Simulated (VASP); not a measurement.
# TiO2 (P4_2/mnm) in VASP: notebook, part 2 of 2

VASP 6.6.1. The steps go on from the part before.

## Step 4: Single point, PBE-based global hybrid with 35 % exact exchange

Input file POSCAR:

```
TiO2
1.0
    4.6001622756      0.0000000000      0.0000000000
    0.0000000000      4.6001622756      0.0000000000
    0.0000000000      0.0000000000      2.9510772284
Ti O
2 4
Direct
    0.0000000000      0.0000000000      0.0000000000
    0.5000000000      0.5000000000      0.5000000000
    0.3043388831      0.3043388831      0.0000000000
    0.8043388831      0.1956611169      0.5000000000
    0.1956611169      0.8043388831      0.5000000000
    0.6956611169      0.6956611169      0.0000000000
```

Input file INCAR.step1:

```
  PREC = Accurate
  ENCUT = 520
  EDIFF = 1E-5
  ISMEAR = 0
  SIGMA = 0.05
  LREAL = False
  LASPH = True
  NELM = 80
  ALGO = Normal
  ISIF = 2
  LWAVE = True
  NBANDS = 33
  GGA = PE
  KPAR = 2
```

Input file INCAR.step2:

```
  PREC = Accurate
  ENCUT = 520
  EDIFF = 1E-7
  ISMEAR = 0
  SIGMA = 0.05
  LREAL = False
  LASPH = True
  NELM = 80
  ALGO = Normal
  ISIF = 2
  LWAVE = False
  LCHARG = True
  GGA = PE
  LHFCALC = True
  AEXX = 0.35
  PRECFOCK = Fast
  LVHAR = True
  NBANDS = 33
  ISTART = 1
  KPAR = 2
```

Input file KPOINTS:

```
regular mesh
0
Gamma
  4 4 4
```

Potentials or basis: VASP PAW PBE potentials, release 64 (Ti_sv, O).

The run is started by

```bash
> cat potpaw_PBE.64/Ti_sv/POTCAR potpaw_PBE.64/O/POTCAR > POTCAR
> cp INCAR.step1 INCAR
> mpirun -np 2 vasp_std > vasp.out
> cp INCAR.step2 INCAR
> mpirun -np 2 vasp_std > vasp.out
```

OUTCAR:

```text
PREC = Accurate
   ENCUT = 520
   EDIFF = 1E-7
   ISMEAR = 0
   LREAL = False
   LASPH = True
   NELM = 80
   ISIF = 2
   GGA = PE
   LHFCALC = True
   AEXX = 0.35
   PRECFOCK = Fast
   ISTART = 1

 ion  position               nearest neighbor table
   1  0.000  0.000  0.000-   4 1.95   5 1.95   4 1.95   5 1.95   3 1.98   6 1.98
   2  0.500  0.500  0.500-   3 1.95   6 1.95   3 1.95   6 1.95   5 1.98   4 1.98
   3  0.304  0.304  0.000-   2 1.95   2 1.95   1 1.98
   4  0.804  0.196  0.500-   1 1.95   1 1.95   2 1.98
   5  0.196  0.804  0.500-   1 1.95   1 1.95   2 1.98
   6  0.696  0.696  0.000-   2 1.95   2 1.95   1 1.98

  LATTYP: Found a simple tetragonal cell.
 ALAT       =     4.6001622756
 C/A-ratio  =     0.6415158970

  Lattice vectors:

 A1 = (   4.6001622756,   0.0000000000,   0.0000000000)
 A2 = (   0.0000000000,   4.6001622756,   0.0000000000)
 A3 = (   0.0000000000,   0.0000000000,   2.9510772284)

Analysis of symmetry for initial positions (statically):
=====================================================================
 Subroutine PRICEL returns:
 Original cell was already a primitive cell.

 Routine SETGRP: Setting up the symmetry group for a
 simple tetragonal supercell.

 Subroutine GETGRP returns: Found 16 space group operations
 (whereof  8 operations were pure point group operations)
 out of a pool of 16 trial point group operations.

The static configuration has the point symmetry D_2h.
 The point group associated with its full space group is D_4h.

Analysis of symmetry for dynamics (positions and initial velocities):
=====================================================================
 Subroutine PRICEL returns:
 Original cell was already a primitive cell.

 Routine SETGRP: Setting up the symmetry group for a
 simple tetragonal supercell.

 Subroutine GETGRP returns: Found 16 space group operations
[... 133 lines left out ...]
   ENCUT4O =  -1.0   cutoff for four orbital integrals eV
   NKREDX  =     1    reduce k-point grid by
   NKREDY  =     1    reduce k-point grid by
   NKREDZ  =     1    reduce k-point grid by
   AEXX    =    0.3500 exact exchange contribution
   HFSCREEN=    0.0000 screening length (either q_TF or 0.3 A-1)
   HFSCREENC=   0.0000 screening length for correlation (either q_TF or 0.3 A-1)
   ENCUTFOCK=  -1.0 apply spherical cutoff to Coloumb kernel
   IVDW    =     0    specifies the selected vdW correction
   LEPSILON=     F    determine dielectric tensor
   LRPA    =     F    only Hartree local field effects (RPA)
 non-spin polarized calculation
 Gauss-broadening in eV      SIGMA  =   0.05
  energy-cutoff  :      520.00
  volume of cell :       62.45
 maximum number of plane-waves:      1700
 NGX is ok and might be reduce to    36

 number of electron      48.0000020 magnetization

 Free energy of the ion-electron system (eV)
  ---------------------------------------------------
  ext. energy  EPLUGINS =         0.00000000
  ---------------------------------------------------
  free energy    TOTEN  =       -77.55643685 eV

  energy without entropy =      -77.55643685  energy(sigma->0) =      -77.55643685

 E-fermi :   3.3388     XC(G=0):  -8.0031

 val. band max:        2.9184799338   @ k =   0.0000   0.0000   0.0000
 cond. band min:       8.0286841775   @ k =   0.0000   0.0000   0.0000
 fundamental gap:      5.1102042437
 Fermi energy:         3.3387675339

 k-point     1 :       0.0000    0.0000    0.0000
  band No.  band energies     occupation
      1     -60.1327      2.00000
      2     -60.1144      2.00000
      3     -34.0983      2.00000
      4     -34.0983      2.00000
      5     -33.9164      2.00000
      6     -33.9164      2.00000
[... 637 lines left out ...]
     32      12.2607      0.00000
     33      12.3462      0.00000

------------------------ aborting loop because EDIFF is reached ----------------------------------------

  FORCE on cell =-STRESS in cart. coord.  units (eV):
  Direction    XX          YY          ZZ          XY          YZ          ZX
  --------------------------------------------------------------------------------------
  -------------------------------------------------------------------------------------
  Total       -2.1964437     -2.1964437     -2.0037027     -0.0000000      0.0000000      0.0000000
  in kB      -56.3512802    -56.3512802    -51.4063754     -0.0000000      0.0000000      0.0000000
  external PRESSURE =     -54.7029786 kB  Pullay stress =       0.0000000 kB

 VOLUME and BASIS-vectors are now :
 -----------------------------------------------------------------------------
  energy-cutoff  :      520.00
  volume of cell :       62.45
      direct lattice vectors                 reciprocal lattice vectors
     4.600162276  0.000000000  0.000000000     0.217383636  0.000000000  0.000000000
     0.000000000  4.600162276  0.000000000     0.000000000  0.217383636  0.000000000
     0.000000000  0.000000000  2.951077228     0.000000000  0.000000000  0.338859312

 POSITION                                       TOTAL-FORCE (eV/Angst)
 -----------------------------------------------------------------------------------
      0.00000      0.00000      0.00000         0.000000      0.000000      0.000000
      2.30008      2.30008      1.47554         0.000000      0.000000      0.000000
      1.40001      1.40001      0.00000         0.157744      0.157744      0.000000
      3.70009      0.90007      1.47554         0.157744     -0.157744     -0.000000
      0.90007      3.70009      1.47554        -0.157744      0.157744      0.000000
      3.20015      3.20015      0.00000        -0.157744     -0.157744      0.000000
 -----------------------------------------------------------------------------------
    total drift:                               -0.000001     -0.000001      0.000001

  FREE ENERGIE OF THE ION-ELECTRON SYSTEM (eV)
  ---------------------------------------------------
  free  energy   TOTEN  =       -77.5564368492 eV

  energy  without entropy=      -77.5564368492  energy(sigma->0) =      -77.55643685
```

OUTCAR.step1:

```text
PREC = Accurate
   ENCUT = 520
   EDIFF = 1E-5
   ISMEAR = 0
   LREAL = False
[... 879 lines left out ...]
      1.40001      1.40001      0.00000        -0.028338     -0.028338     -0.000000
      3.70009      0.90007      1.47554        -0.028338      0.028338      0.000000
      0.90007      3.70009      1.47554         0.028338     -0.028338     -0.000000
      3.20015      3.20015      0.00000         0.028338      0.028338      0.000000
 -----------------------------------------------------------------------------------
    total drift:                                0.000000      0.000000      0.000000

  FREE ENERGIE OF THE ION-ELECTRON SYSTEM (eV)
  ---------------------------------------------------
  free  energy   TOTEN  =       -53.6321208457 eV

  energy  without entropy=      -53.6321208457  energy(sigma->0) =      -53.63212085
```

It took 29 min on 2 MPI ranks of AMD EPYC 7R13 (Zen 3), shared host; peak memory 0.18 GiB.

What came out:

```yaml
Free_energy: -77.5564 eV
Pressure: -5.5 GPa
Largest_force: 0.223 eV/Å
Band_gap_on_the_k_mesh: 5.11 eV
```

Forces on the atoms (eV/Å):
```
Ti   0.000  0.000  0.000
Ti   0.000  0.000  0.000
O    0.158  0.158  0.000
O    0.158 -0.158  0.000
O   -0.158  0.158  0.000
O   -0.158 -0.158  0.000
```

Stress tensor (GPa, compression positive):
```
-5.64  0.00  0.00
 0.00 -5.64  0.00
 0.00  0.00 -5.14
```

Levels at points of the mesh, in eV from the valence-band top:
```tsv
k point	band 20	band 21	band 22	band 23	band 24	band 25	band 26	band 27	band 28	band 29
(0.00, 0.00, 0.00)	-2.27	-0.74	-0.42	-0.42	0.00	5.11	5.40	5.75	5.85	5.85
(0.50, 0.00, 0.00)	-3.40	-1.79	-1.79	-0.84	-0.84	5.87	5.87	6.47	6.47	7.07
(0.50, 0.50, 0.00)	-2.41	-1.47	-1.47	-1.14	-1.14	5.11	5.11	5.88	5.88	7.36
(0.00, 0.00, 0.50)	-3.12	-2.57	-2.57	-1.67	-1.67	6.34	6.34	6.76	6.76	7.13
(0.50, 0.00, 0.50)	-2.72	-2.29	-2.29	-1.15	-1.15	5.15	5.15	6.81	6.81	7.42
(0.50, 0.50, 0.50)	-3.09	-1.39	-1.39	-0.77	-0.77	5.93	5.93	6.63	6.63	6.84
```

Caveat: the k points lie up to 0.53 Å⁻¹ apart; the PAW data sets were made with another functional, which shifts forces and pressure a little. A k mesh can miss the band edges.

## Step 5: Single point, PBE-based screened hybrid with 15 % exact exchange

POSCAR is that of step 4.

Input file INCAR.step1:

```
ALGO = Normal
EDIFF = 1E-5
ENCUT = 520
GGA = PE
ISIF = 2
ISMEAR = 0
KPAR = 2
LASPH = True
LCHARG = False
LREAL = False
LWAVE = True
NBANDS = 33
NELM = 60
PREC = Accurate
SIGMA = 0.05
```

Input file INCAR.step2:

```
AEXX = 0.15
ALGO = Normal
EDIFF = 1E-6
ENCUT = 520
GGA = PE
HFSCREEN = 0.5
ISIF = 2
ISMEAR = 0
ISTART = 1
KPAR = 2
LASPH = True
LCHARG = False
LHFCALC = True
LREAL = False
LWAVE = False
NBANDS = 33
NELM = 60
PREC = Accurate
PRECFOCK = Fast
SIGMA = 0.05
```

Input file KPOINTS:

```
k-points
0
Gamma
  4 4 4
```

Potentials or basis: VASP PAW PBE potentials, release 64 (Ti_sv, O).

The run is started by

```bash
> cat potpaw_PBE.64/Ti_sv/POTCAR potpaw_PBE.64/O/POTCAR > POTCAR
> cp INCAR.step1 INCAR
> mpirun -np 2 vasp_std > vasp.out
> cp INCAR.step2 INCAR
> mpirun -np 2 vasp_std > vasp.out
```

OUTCAR:

```text
AEXX = 0.15
   EDIFF = 1E-6
   ENCUT = 520
   GGA = PE
   HFSCREEN = 0.5
   ISIF = 2
   ISMEAR = 0
   ISTART = 1
   LASPH = True
   LHFCALC = True
   LREAL = False
   NELM = 60
   PREC = Accurate
   PRECFOCK = Fast

 ion  position               nearest neighbor table
   1  0.000  0.000  0.000-   4 1.95   5 1.95   4 1.95   5 1.95   3 1.98   6 1.98
[... 861 lines left out ...]
  --------------------------------------------------------------------------------------
  -------------------------------------------------------------------------------------
  Total        0.5506272      0.5506272      0.8336841     -0.0000000      0.0000000      0.0000000
  in kB       14.1267204     14.1267204     21.3887407     -0.0000000      0.0000000      0.0000000
  external PRESSURE =      16.5473938 kB  Pullay stress =       0.0000000 kB

 VOLUME and BASIS-vectors are now :
 -----------------------------------------------------------------------------
  energy-cutoff  :      520.00
  volume of cell :       62.45
      direct lattice vectors                 reciprocal lattice vectors
     4.600162276  0.000000000  0.000000000     0.217383636  0.000000000  0.000000000
     0.000000000  4.600162276  0.000000000     0.000000000  0.217383636  0.000000000
     0.000000000  0.000000000  2.951077228     0.000000000  0.000000000  0.338859312

 POSITION                                       TOTAL-FORCE (eV/Angst)
 -----------------------------------------------------------------------------------
      0.00000      0.00000      0.00000         0.000000      0.000000      0.000000
      2.30008      2.30008      1.47554         0.000000      0.000000      0.000000
      1.40001      1.40001      0.00000         0.041063      0.041063      0.000000
      3.70009      0.90007      1.47554         0.041063     -0.041063      0.000000
      0.90007      3.70009      1.47554        -0.041063      0.041063      0.000000
      3.20015      3.20015      0.00000        -0.041063     -0.041063      0.000000
 -----------------------------------------------------------------------------------
    total drift:                               -0.000002     -0.000001      0.000001

  FREE ENERGIE OF THE ION-ELECTRON SYSTEM (eV)
  ---------------------------------------------------
  free  energy   TOTEN  =       -58.4277785467 eV

  energy  without entropy=      -58.4277785467  energy(sigma->0) =      -58.42777855
```

Wall time 22 min (2 MPI ranks of AMD EPYC 7R13 (Zen 3), shared host); peak memory 0.28 GiB.

What came out:

| Item | Value |
| --- | --- |
| Free energy | -58.4278 eV |
| Pressure | 1.7 GPa |
| Largest force | 0.058 eV/Å |
| Band gap on the k mesh | 2.33 eV |

Forces in eV/Å, atoms in the order of the input:
```
Ti   0.000  0.000  0.000
Ti   0.000  0.000  0.000
O    0.041  0.041  0.000
O    0.041 -0.041  0.000
O   -0.041  0.041  0.000
O   -0.041 -0.041  0.000
```

Stress tensor (GPa, compression positive):
```
1.41 0.00 0.00
0.00 1.41 0.00
0.00 0.00 2.14
```

Caveat: the k points lie up to 0.53 Å⁻¹ apart; the PAW data sets were made with another functional, which shifts forces and pressure a little. A k mesh can miss the band edges.

## Step 6: Overview

```tsv
level	share of exact exchange	screening parameter	gap on the mesh (eV)	pressure (GPa)	largest force (eV/Å)
r2SCAN0	0.25	-	4.43	-4.7	0.17
PBE-based screened hybrid with 40 % exact exchange	0.4	0.20787 1/Å	4.37	-6.7	0.25
PBE-based global hybrid with 35 % exact exchange	0.35	-	5.11	-5.5	0.22
PBE-based screened hybrid with 15 % exact exchange	0.15	0.5 1/Å	2.33	1.7	0.06
```

Alike in all rows: task single point; potentials or basis VASP PAW PBE potentials, release 64 (Ti_sv, O); no spin polarisation; cell as given; k mesh 4 × 4 × 4; cutoff (eV) 520; smearing gaussian 0.05 eV.

Caveats: all runs use coarse meshes; the PAW data sets were made with another functional, which shifts forces and pressure a little.

Total energies depend on the potentials used, so only differences within one code and one set of settings carry meaning.
